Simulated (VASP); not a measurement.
Fe: single point with PBE

Crystal: Fe.

```xyz
1
Lattice="1.3797 1.3797 1.3797 -1.3797 1.3797 1.3797 -1.3797 -1.3797 1.3797" Properties=species:S:1:pos:R:3 pbc="T T T"
Fe    0.0000    0.0000    0.0000
```

* Program: VASP 6.6.1
* Task: single point
* Functional: PBE
* Potentials or basis: VASP PAW PBE potentials, release 64 (Fe)
* Cutoff: 600 eV
* k mesh: 4 × 4 × 4
* Occupations: fermi-dirac, width 0.1 eV
* Spin: no spin polarisation
* Dipole correction: no
* Further INCAR settings: ALGO = Normal; EDIFF = 1e-06; NBANDS = 10

```json
{"Pressure": "0.8 GPa", "Band gap on the k mesh": "zero (band 4 reaches 7.97 eV, above the bottom of band 5 at 6.51 eV)"}
```

Levels at points of the mesh, in eV from the Fermi level:
| k point | band 2 | band 3 | band 4 | band 5 | band 6 | band 7 |
| --- | --- | --- | --- | --- | --- | --- |
| (0.00, 0.00, 0.00) | -1.69 | -1.69 | -1.69 | 0.05 | 0.05 | 25.53 |
| (0.50, 0.00, 0.00) | -3.01 | 0.04 | 0.31 | 0.41 | 1.49 | 8.59 |
| (0.50, 0.50, 0.50) | -4.62 | 1.17 | 1.17 | 1.17 | 10.51 | 10.51 |

It took 1.8 s on 1 thread of Intel(R) Xeon(R) 6975P-C (Granite Rapids), on a shared host, peak memory 0.12 GiB.

Caveat: the k points lie up to 0.81 Å⁻¹ apart; the run has no spin polarisation. Spin polarisation is off, so any magnetic state and its effect on volume and gap are missing.
